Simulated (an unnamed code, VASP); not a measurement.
## Two plane-wave programs on Sr

The input INCAR:

```
SYSTEM = Sr
  PREC = Accurate
  ENCUT = 600
  EDIFF = 1E-7
  ISMEAR = 0
  SIGMA = 0.1
  LREAL = .False.
  LASPH = .True.
  NELM = 80
  ALGO = Normal
  ISIF = 3
  LWAVE = .False.
  LCHARG = .False.
  GGA = PS
  IBRION = 2
  NSW = 80
  EDIFFG = -0.01
```

KPOINTS

```
regular mesh
0
Gamma
  12 12 12
  0 0 0
```

Contents of POSCAR:

```
Sr
1.0
   -2.3392781351      2.3392781351      2.3230838746
    2.3392781351     -2.3392781351      2.3230838746
    2.3392781351      2.3392781351     -2.3230838746
Sr
1
Direct
    0.0000000000      0.0000000000      0.0000000000
```

Input for the unnamed code:

```yaml
crystal:
  lattice:
    - [-2.3392781351, 2.3392781351, 2.3230838746]
    - [2.3392781351, -2.3392781351, 2.3230838746]
    - [2.3392781351, 2.3392781351, -2.3230838746]
  atoms:
    - { symbol: Sr, position: [0.0, 0.0, 0.0] }
basis:
  ecutwfc: 420
kpoints:
  mp_grid: { grid: [12, 12, 12] }
hamiltonian:
  xc: pbesol
scf:
  occupations: { method: gaussian, width: 0.1 }
output:
  forces: true
  stress: true
  eigenvalues: true
relax:
  adjacent_minimum: "off"
  f_tol: 0.01
  max_steps: 60
  cell: { stress_tol: 0.1 }
```

Alike in both runs: task relaxation of cell and atoms; functional PBEsol; k mesh 12 × 12 × 12; occupations gaussian, width 0.1 eV; no spin polarisation.

|  | VASP | unnamed code |
| --- | --- | --- |
| version | VASP 6.6.1 | unnamed code |
| potentials or method | VASP PAW PBE potentials, release 64 (Sr_sv) | scalar-relativistic, plane waves, PAW |
| plane-wave cutoff (eV) | 600 | 420 |
| valence electrons in the cell | 10 | 10 |

|  | VASP | unnamed code | unnamed code less VASP |
| --- | --- | --- | --- |
| gap on the k mesh at the Fermi level, each at its own relaxed structure (eV) | none | none | - |
| relaxed volume (Å³/atom) | 50.93 | 50.85 | -0.075 |
| relaxed length of the cell vector where the two differ most in proportion (Å) | 4.044 | 4.042 | -0.0020 |

VASP's potentials were made for PBE, not for PBEsol. A gap of «none» marks a metal or a gap that the smearing closes.

Cost of the runs:

- unnamed code: 3.7 s of wall time on 1 thread (processor not recorded), started by `dft run input.yaml --threads 1 --pin off --max-ram 1331MiB --backend cpu --events-out ev --progress --plain --runs-dir out`.

Each time is that of a single run on a shared host, so it is rough. The unnamed code's time covers its whole relaxation, of 2 steps. The unnamed code was a development build. These times show the scale of the cost.
